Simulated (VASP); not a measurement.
Runs of VASP 6.6.1 on BeSiSb2. The structure is that of space group R3m (No. 160), or close to it. The cells are those of the table. 

```csv
task,level,cell,k mesh,cutoff (eV),gap on the mesh (eV),pressure (GPa),largest force (eV/Å)
single point,r2SCAN,"a = 7.116 Å, angles 33.6°, 4 atoms",6 × 6 × 6,520,none,0.3,(a)
single point,PBE,"a = 7.116 Å, angles 33.6°, 4 atoms",8 × 8 × 8,520,none,1.3,0.22
relaxation of cell and atoms,PBE,"relaxed from a = 6.779 Å, angles 33.6°, 4 atoms",8 × 8 × 8,600,none,0.0,-
single point,r2SCAN,"a = 7.116 Å, angles 33.6°, 4 atoms",8 × 8 × 8,520,none,0.3,(b)
single point,PBE,"a = 7.149 Å, angles 33.6°, 4 atoms",8 × 8 × 8,520,none,0.2,0.03
```

Alike in all rows: potentials or basis VASP PAW PBE potentials, release 64 (Be, Si, Sb); no spin polarisation; smearing fermi-dirac 0.02 eV.

Problem. Fill in the values left out.

Solution. (a) 0.04; (b) 0.05.

Caveats: spin-orbit coupling is left out, which moves the levels of the heavy elements; the PAW data sets were made with another functional, which shifts forces and pressure a little (some runs).

A k mesh can miss the band edges, and the runs leave out spin-orbit coupling on Sb.

A gap of «none» marks levels without a gap at the run's occupations.

Wall times with 4 atoms in the input: PBE single point (2 runs), 3.9 to 5.3 min each; r2SCAN single point (2 runs), 7.9 to 19 min each; PBE cell relaxation, 34 min. They ran on one MPI rank of AMD EPYC 7R43 (Zen 3). Launch command: `mpirun -np 1 vasp_std > vasp.out`. This isn't a like-for-like benchmark. The hosts were shared with other jobs, which can slow a run.
